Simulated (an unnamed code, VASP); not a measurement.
BN in VASP and in the unnamed code

```xyz
4
Lattice="2.5539 0.0000 0.0000 -1.2770 2.2118 0.0000 0.0000 0.0000 4.2269" Properties=species:S:1:pos:R:3 pbc="T T T"
B     1.2770    0.7373    4.2257
B     0.0000    1.4745    2.1123
N     1.4184    0.8787    2.8430
N     0.0000    1.4745    0.5295
```

Alike in both runs: task single point; functional r2SCAN; k mesh 12 × 12 × 6; occupations gaussian, width 0.05 eV; no spin polarisation.

|  | VASP | unnamed code |
| --- | --- | --- |
| version | VASP 6.6.1 | unnamed code |
| potentials or method | VASP PAW PBE potentials, release 64 (B, N) | scalar-relativistic, plane waves, PAW |
| plane-wave cutoff (eV) | 520 | 500 |
| valence electrons in the cell | 16 | 16 |

```csv
,VASP,unnamed code,unnamed code less VASP
gap on the k mesh at the Fermi level (eV),3.47,3.49,+0.017
least direct gap on the mesh (eV),7.38,7.38,0.000
pressure (GPa),8.1,7.2,-0.93
"traceless stress, the component that is largest in VASP (GPa)",6.18,5.92,-0.263
rms of the force components (eV/Å),3.052,3.048,-0.0041
```

VASP's potentials were made for PBE, not for r2SCAN. Atom by atom the forces differ by 0.009 eV/Å (rms over components). The functional is the same, so the differences come from potentials, cutoffs and numerics.

Time and hardware:

- unnamed code: 41 s of wall time on 1 thread of an Intel Xeon at 2.5 GHz (Skylake/Cascade Lake), started by `dft run input.yaml --threads 1 --pin off --max-ram 2560MiB --backend cpu --events-out ev --progress --plain --runs-dir out`.

Each time is that of a single run on a shared host, so it is rough. A run may also have computed things that aren't shown. The unnamed code was a development build.
